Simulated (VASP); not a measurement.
## ReP: single point with PBE+D3(BJ)

The system is ReP.

```
Re P
1.0
     3.74867    0.00000    0.00000
    -1.87433    3.24644    0.00000
     0.00000    0.00000    5.08019
Re P
2 2
Direct
  0.00000 0.00000 0.00000
  0.00000 0.00000 0.50000
  0.33333 0.66667 0.25000
  0.66667 0.33333 0.75000
```

```
Program             : VASP 6.6.1
Task                : single point
Functional          : PBE
Dispersion          : D3(BJ)
Potentials or basis : VASP PAW PBE potentials, release 64 (Re, P)
Cutoff              : 520 eV
k mesh              : 10 × 10 × 8
Occupations         : gaussian, width 0.05 eV
Spin                : no spin polarisation
```

```yaml
Pressure: -5.3 GPa
Band_gap_on_the_k_mesh: zero (bands 12 and 13 overlap by 1.05 eV)
Dispersion_energy_per_atom: -0.543 eV
```

Stress tensor (GPa, compression positive):
```
-5.12  0.00  0.00
 0.00 -5.12  0.00
 0.00  0.00 -5.80
```

Levels at points of the mesh, in eV from the Fermi level:
| k point | band 10 | band 11 | band 12 | band 13 | band 14 | band 15 |
| --- | --- | --- | --- | --- | --- | --- |
| (0.00, 0.00, 0.00) | -1.83 | -0.58 | -0.58 | 0.96 | 1.77 | 1.77 |
| (0.50, 0.00, 0.00) | -1.60 | -1.01 | -0.06 | 0.24 | 1.17 | 1.65 |
| (0.00, 0.00, 0.50) | -1.84 | -1.84 | -1.84 | -0.53 | -0.53 | 4.10 |
| (0.50, 0.00, 0.50) | -1.75 | -0.47 | -0.47 | -0.35 | -0.35 | 2.24 |

It took 96 s on 1 thread of AMD EPYC 9755 128-Core Processor (shared host), peak memory 0.21 GiB.

Caveat: three body term missing; the cell stands under tension; spin-orbit coupling is left out, which moves the levels of the heavy elements.
